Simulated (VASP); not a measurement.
# Co (P6/mmm) in VASP: single point with r2SCAN

Aim: the single point of Co with r2SCAN.

Program: VASP 6.6.1. These are calculated values, not measurements. Logs are shortened: lines on timing, memory, paths and dates and some standing lists are left out, and cuts for length are marked.

### 1 The cell of the first run

Symmetry: P6/mmm, No. 191, hexagonal system. The conventional cell has a = 2.432 Å, b = 2.432 Å, c = 2.313 Å, α = 90.00°, β = 90.00°, γ = 120.00°. Co (site symmetry 6/mmm) has 8 Co at 2.31 to 2.43 Å within 3.1 Å.

This isn't the form of Co at room conditions, which is hcp.

### 2 Single point, r2SCAN, collinear spin, ferromagnetic start

The input, POSCAR:

```
Co
1.0
    2.4316892986      0.0000000000      0.0000000000
   -1.2158446493      2.1059047067      0.0000000000
    0.0000000000      0.0000000000      2.3133966137
Co
1
Direct
    0.0000000000      0.0000000000      0.0000000000
```

The input, INCAR.step1:

```
SYSTEM = Co
  ALGO = Normal
  EDIFF = 1E-5
  ENCUT = 760
  GGA = PE
  GGA_COMPAT = .False.
  ISMEAR = 0
  ISPIN = 2
  LASPH = .True.
  LCHARG = .False.
  LMAXMIX = 4
  LREAL = .False.
  LWAVE = .True.
  MAGMOM = 2.18
  NBANDS = 18
  NELM = 200
  PREC = Accurate
  SIGMA = 0.1
```

The input, INCAR.step2:

```
SYSTEM = Co
  ALGO = Normal
  EDIFF = 1E-6
  ENCUT = 760
  GGA_COMPAT = .False.
  ISIF = 2
  ISMEAR = 0
  ISPIN = 2
  ISTART = 1
  LASPH = .True.
  LCHARG = .False.
  LMAXMIX = 4
  LMIXTAU = .True.
  LORBIT = 11
  LREAL = .False.
  LWAVE = .False.
  MAGMOM = 2.18
  METAGGA = R2SCAN
  NBANDS = 18
  NELM = 200
  PREC = Accurate
  SIGMA = 0.1
```

The input, KPOINTS:

```
k-points
0
Gamma
  9 9 8
  0 0 0
```

Potentials or basis: VASP PAW PBE potentials, release 64 (Co_sv).

Started as:

```
cat potpaw_PBE.64/Co_sv/POTCAR > POTCAR
cp INCAR.step1 INCAR
mpirun -np 1 vasp_std > vasp.out
cp INCAR.step2 INCAR
mpirun -np 1 vasp_std > vasp.out
```

OUTCAR:

```text
SYSTEM = Co
   EDIFF = 1E-6
   ENCUT = 760
   ISIF = 2
   ISMEAR = 0
   ISPIN = 2
   ISTART = 1
   LASPH = .True.
   LORBIT = 11
   LREAL = .False.
   METAGGA = R2SCAN
   NELM = 200
   PREC = Accurate

 ion  position               nearest neighbor table
   1  0.000  0.000  0.000-

  LATTYP: Found a hexagonal cell.
 ALAT       =     2.4316892986
 C/A-ratio  =     0.9513537009

  Lattice vectors:

 A1 = (   2.4316892986,   0.0000000000,   0.0000000000)
 A2 = (  -1.2158446493,   2.1059047067,   0.0000000000)
 A3 = (   0.0000000000,   0.0000000000,   2.3133966137)

Analysis of symmetry for initial positions (statically):
=====================================================================
 Subroutine PRICEL returns:
 Original cell was already a primitive cell.

 Routine SETGRP: Setting up the symmetry group for a
 hexagonal supercell.

 Subroutine GETGRP returns: Found 24 space group operations
 (whereof 24 operations were pure point group operations)
 out of a pool of 24 trial point group operations.

The static configuration has the point symmetry D_6h.

Analysis of symmetry for dynamics (positions and initial velocities):
=====================================================================
 Subroutine PRICEL returns:
 Original cell was already a primitive cell.

 Routine SETGRP: Setting up the symmetry group for a
 hexagonal supercell.

 Subroutine GETGRP returns: Found 24 space group operations
 (whereof 24 operations were pure point group operations)
 out of a pool of 24 trial point group operations.

The dynamic configuration has the point symmetry D_6h.

Analysis of structural, dynamic, and magnetic symmetry:
=====================================================================
 Subroutine PRICEL returns:
 Original cell was already a primitive cell.

 Routine SETGRP: Setting up the symmetry group for a
 hexagonal supercell.

 Subroutine GETGRP returns: Found 24 space group operations
 (whereof 24 operations were pure point group operations)
 out of a pool of 24 trial point group operations.

The overall configuration has the point symmetry D_6h.

 Subroutine INISYM returns: Found 24 space group operations
 (whereof 24 operations are pure point group operations),
 and found     1 'primitive' translations

----------------------------------------------------------------------------------------

                                     Primitive cell

  volume of cell :      11.8467

  direct lattice vectors                    reciprocal lattice vectors
     2.431689299  0.000000000  0.000000000     0.411236748  0.237427647  0.000000000
    -1.215844649  2.105904707  0.000000000     0.000000000  0.474855295  0.000000000
     0.000000000  0.000000000  2.313396614     0.000000000  0.000000000  0.432264833

  length of vectors
     2.431689299  2.431689299  2.313396614     0.474855295  0.474855295  0.432264833

  position of ions in fractional coordinates (direct lattice)
     0.000000000  0.000000000  0.000000000

  ion indices of the primitive-cell ions
   primitive index   ion index
                 1           1

----------------------------------------------------------------------------------------

 KPOINTS: k-points

Automatic generation of k-mesh.
 Grid dimensions read from file:
 generate k-points for:    9    9    8

 Generating k-lattice:

  Cartesian coordinates                     Fractional coordinates (reciprocal lattice)
     0.045692972  0.026380850  0.000000000     0.111111111  0.000000000  0.000000000
     0.000000000  0.052761699  0.000000000     0.000000000  0.111111111  0.000000000
     0.000000000  0.000000000  0.054033104     0.000000000  0.000000000  0.125000000

  Length of vectors
     0.052761699  0.052761699  0.054033104

  Shift w.r.t. Gamma in fractional coordinates (k-lattice)
     0.000000000  0.000000000  0.000000000

 Subroutine IBZKPT returns following result:
 ===========================================

 Found     60 irreducible k-points:

 Following reciprocal coordinates:
            Coordinates               Weight
  0.000000  0.000000  0.000000      1.000000
  0.111111 -0.000000  0.000000      6.000000
  0.222222  0.000000  0.000000      6.000000
  0.333333 -0.000000  0.000000      6.000000
  0.444444  0.000000  0.000000      6.000000
  0.111111  0.111111  0.000000      6.000000
[... 16 lines left out ...]
  0.333333  0.222222  0.125000     24.000000
  0.333333  0.333333  0.125000      4.000000
 [... further k-points ...]
   k-points           NKPTS =     60   k-points in BZ     NKDIM =     60   number of bands    NBANDS=     18
   number of dos      NEDOS =    301   number of ions     NIONS =      1
   total plane-waves  NPLWV =  13824
   dimension x,y,z NGX =    24 NGY =   24 NGZ =   24
   dimension x,y,z NGXF=    48 NGYF=   48 NGZF=   48
   ions per type =               1
   NGX,Y,Z   is equivalent  to a cutoff of  16.41, 16.41, 17.25 a.u.
   NGXF,Y,Z  is equivalent  to a cutoff of  32.82, 32.82, 34.49 a.u.
 SYSTEM =  Co
   PREC   = accura    normal or accurate (medium, high low for compatibility)
   ISTART =      1    job   : 0-new  1-cont  2-samecut
   ICHARG =      0    charge: 1-file 2-atom 10-const
   ISPIN  =      2    spin polarized calculation?
   LNONCOLLINEAR =      F non collinear calculations
   LSORBIT =      F    spin-orbit coupling
   LASPH  =      T    aspherical Exc in radial PAW
   ENCUT  =  760.0 eV  55.86 Ry    7.47 a.u.   5.47  5.47  5.20*2*pi/ulx,y,z
   NELM   =    200;   NELMIN=  2; NELMDL=  0     # of ELM steps
   EDIFF  = 0.1E-05   stopping-criterion for ELM
   LREAL  =      F    real-space projection
   EDIFFG = 0.1E-04   stopping-criterion for IOM
   NSW    =      0    number of steps for IOM
   IBRION =     -1    ionic relax: 0-MD 1-quasi-New 2-CG
   NFREE  =      0    steps in history (QN), initial steepest desc. (CG)
   ISIF   =      2    stress and relaxation
   ISYM   =      2    0-nonsym 1-usesym 2-fastsym
   POTIM  = 0.5000    time-step for ionic-motion
   TEBEG  =    0.0;   TEEND  =   0.0 temperature during run
   PSTRESS=    0.0 pullay stress
   NELECT =      17.0000    total number of electrons
   NUPDOWN=      -1.0000    fix difference up-down
   EMIN   =  10.00;   EMAX   =-10.00  energy-range for DOS
   EFERMI =   0.00;   METHOD = LEGACY
   ISMEAR =     0;   SIGMA  =   0.10  broadening in eV -4-tet -1-fermi 0-gaus
   EFERMI_NEDOS =   21; number of points for ismear=-14 and -15
   IALGO  =     38    algorithm
   IMIX   =      4    mixing-type and parameters
     AMIX     =   0.40;   BMIX     =  1.00
     AMIX_MAG =   1.60;   BMIX_MAG =  1.00
  volume/ion in A,a.u.               =      11.85        79.95
  Fermi-wavevector in a.u.,A,eV,Ry     =   1.846541  3.489456 46.391946  3.409712
  Thomas-Fermi vector in A             =   2.897566
   LORBIT       =     11    0 simple, 1 ext, 2 COOP (PROOUT), +10 PAW based schemes
   METAGGA = R2SCAN    functional components
   LHFCALC =     F    Hartree Fock is set to
   AEXX    =    0.0000 exact exchange contribution
   IVDW    =     0    specifies the selected vdW correction
   LEPSILON=     F    determine dielectric tensor
   LRPA    =     F    only Hartree local field effects (RPA)
 spin polarized calculation
 Gauss-broadening in eV      SIGMA  =   0.10
  energy-cutoff  :      760.00
  volume of cell :       11.85
 maximum number of plane-waves:       599
 NGX is ok and might be reduce to    24

 number of electron      16.9999997 magnetization       1.9488767

 Free energy of the ion-electron system (eV)
  ---------------------------------------------------
  ext. energy  EPLUGINS =         0.00000000
  ---------------------------------------------------
  free energy    TOTEN  =       -12.83464295 eV

  energy without entropy =      -12.82955410  energy(sigma->0) =      -12.83209853

 E-fermi :  11.2261     XC(G=0): -14.4918

 val. band max:       11.2177623465   @ k =   0.2222   0.1111   0.2500
 cond. band min:      11.2393305761   @ k =   0.4444   0.0000   0.3750
 fundamental gap:      0.0215682296
 Fermi energy:        11.2260654033

 spin component 1

 k-point     1 :       0.0000    0.0000    0.0000
  band No.  band energies     occupation
      1     -89.5768      1.00000
      2     -51.5060      1.00000
      3     -51.1134      1.00000
      4     -51.1134      1.00000
      5       1.7930      1.00000
      6       5.8238      1.00000
[... 10 lines left out ...]
     17      39.4867      0.00000
     18      46.8971      0.00000

 k-point     2 :       0.1111   -0.0000    0.0000
  band No.  band energies     occupation
      1     -89.5712      1.00000
      2     -51.5022      1.00000
      3     -51.1497      1.00000
      4     -51.1221      1.00000
      5       2.2579      1.00000
      6       5.9332      1.00000
[... 10 lines left out ...]
     17      43.0830      0.00000
     18      49.5617      0.00000

 k-point     3 :       0.2222    0.0000    0.0000
  band No.  band energies     occupation
      1     -89.5571      1.00000
      2     -51.4926      1.00000
      3     -51.2415      1.00000
      4     -51.1441      1.00000
      5       3.5300      1.00000
      6       6.1712      1.00000
[... 10 lines left out ...]
     17      47.3425      0.00000
     18      50.9781      0.00000

 k-point     4 :       0.3333   -0.0000    0.0000
  band No.  band energies     occupation
      1     -89.5410      1.00000
      2     -51.4817      1.00000
      3     -51.3451      1.00000
      4     -51.1692      1.00000
      5       4.9403      1.00000
      6       6.2215      1.00000
[... 375 lines left out ...]
      4     -51.2155      1.00000
      5       6.0675      1.00000
      6       6.6382      1.00000
[... 10 lines left out ...]
     17      43.1415      0.00000
     18      49.6315      0.00000

 k-point    23 :       0.3333    0.2222    0.1250
  band No.  band energies     occupation
      1     -89.5194      1.00000
      2     -51.5210      1.00000
      3     -51.3685      1.00000
      4     -51.2558      1.00000
      5       6.3481      1.00000
      6       6.8268      1.00000
[... 10 lines left out ...]
     17      46.4890      0.00000
     18      50.6441      0.00000

 k-point    24 :       0.3333    0.3333    0.1250
  band No.  band energies     occupation
      1     -89.5166      1.00000
      2     -51.5189      1.00000
      3     -51.3234      1.00000
      4     -51.3234      1.00000
      5       6.8340      1.00000
      6       6.8340      1.00000
[... 10 lines left out ...]
     17      47.2969      0.00000
     18      48.6686      0.00000

 [... further k-points ...]

 spin component 2

 k-point     1 :       0.0000    0.0000    0.0000
  band No.  band energies     occupation
      1     -86.3550      1.00000
      2     -48.0729      1.00000
      3     -48.0459      1.00000
      4     -48.0459      1.00000
      5       1.4923      1.00000
      6       7.2004      1.00000
[... 10 lines left out ...]
     17      40.1044      0.00000
     18      47.2237      0.00000

 k-point     2 :       0.1111   -0.0000    0.0000
  band No.  band energies     occupation
      1     -86.3486      1.00000
      2     -48.0886      1.00000
      3     -48.0686      1.00000
      4     -48.0558      1.00000
      5       1.9700      1.00000
      6       7.3238      1.00000
[... 10 lines left out ...]
     17      43.6235      0.00000
     18      50.2074      0.00000

 k-point     3 :       0.2222    0.0000    0.0000
  band No.  band energies     occupation
      1     -86.3322      1.00000
      2     -48.1962      1.00000
      3     -48.0812      1.00000
      4     -48.0576      1.00000
      5       3.3199      1.00000
      6       7.6173      1.00000
[... 10 lines left out ...]
     17      47.8819      0.00000
     18      52.0346      0.00000

 k-point     4 :       0.3333   -0.0000    0.0000
  band No.  band energies     occupation
      1     -86.3135      1.00000
      2     -48.3175      1.00000
      3     -48.1100      1.00000
      4     -48.0451      1.00000
      5       5.1864      1.00000
      6       7.8028      1.00000
[... 375 lines left out ...]
      4     -48.0970      1.00000
      5       6.5848      1.00000
      6       8.4527      1.00000
[... 10 lines left out ...]
     17      44.0249      0.00000
     18      50.8141      0.00000

 k-point    23 :       0.3333    0.2222    0.1250
  band No.  band energies     occupation
      1     -86.2888      1.00000
      2     -48.3444      1.00000
      3     -48.2117      1.00000
      4     -48.0903      1.00000
      5       7.7451      1.00000
      6       8.3464      1.00000
[... 10 lines left out ...]
     17      47.3008      0.00000
     18      51.7405      0.00000

 k-point    24 :       0.3333    0.3333    0.1250
  band No.  band energies     occupation
      1     -86.2855      1.00000
      2     -48.2911      1.00000
      3     -48.2911      1.00000
      4     -48.0879      1.00000
      5       8.3935      1.00000
      6       8.3935      1.00000
[... 10 lines left out ...]
     17      48.1102      0.00000
     18      49.7164      0.00000

 [... further k-points ...]

------------------------ aborting loop because EDIFF is reached ----------------------------------------

  FORCE on cell =-STRESS in cart. coord.  units (eV):
  Direction    XX          YY          ZZ          XY          YZ          ZX
  --------------------------------------------------------------------------------------
  -------------------------------------------------------------------------------------
  Total       -0.0248170     -0.0248170     -0.0163622      0.0000000      0.0000000      0.0000000
  in kB       -3.3563147     -3.3563147     -2.2128616      0.0000000      0.0000000      0.0000000
  external PRESSURE =      -2.9751636 kB  Pullay stress =       0.0000000 kB

 VOLUME and BASIS-vectors are now :
 -----------------------------------------------------------------------------
  energy-cutoff  :      760.00
  volume of cell :       11.85
      direct lattice vectors                 reciprocal lattice vectors
     2.431689299  0.000000000  0.000000000     0.411236748  0.237427647  0.000000000
    -1.215844649  2.105904707  0.000000000     0.000000000  0.474855295  0.000000000
     0.000000000  0.000000000  2.313396614     0.000000000  0.000000000  0.432264833

 POSITION                                       TOTAL-FORCE (eV/Angst)
 -----------------------------------------------------------------------------------
      0.00000      0.00000      0.00000         0.000000      0.000000      0.000000
 -----------------------------------------------------------------------------------
    total drift:                                0.000000      0.000000      0.000000

  FREE ENERGIE OF THE ION-ELECTRON SYSTEM (eV)
  ---------------------------------------------------
  free  energy   TOTEN  =       -12.8346429503 eV

  energy  without entropy=      -12.8295541020  energy(sigma->0) =      -12.83209853

 total charge

# of ion       s       p       d       tot
------------------------------------------
    1        2.251   6.114   6.703  15.069

 magnetization (x)

# of ion       s       p       d       tot
------------------------------------------
    1        0.007  -0.006   2.009   2.010
```

Run time: 2.9 min. Hardware: 1 thread of Intel Xeon Platinum 8375C at 2.90GHz (Ice Lake), shared host; peak memory 0.17 GiB.

Results:

```yaml
Free_energy: -12.8346 eV
Pressure: -0.3 GPa
Net_moment: 1.95 μB per cell
Site_moments: Co +2.01 μB
Valence_electrons_inside_the_program's_atomic_spheres: Co 15.07
```

Caveat: the PAW data sets were made with another functional, which shifts forces and pressure a little.
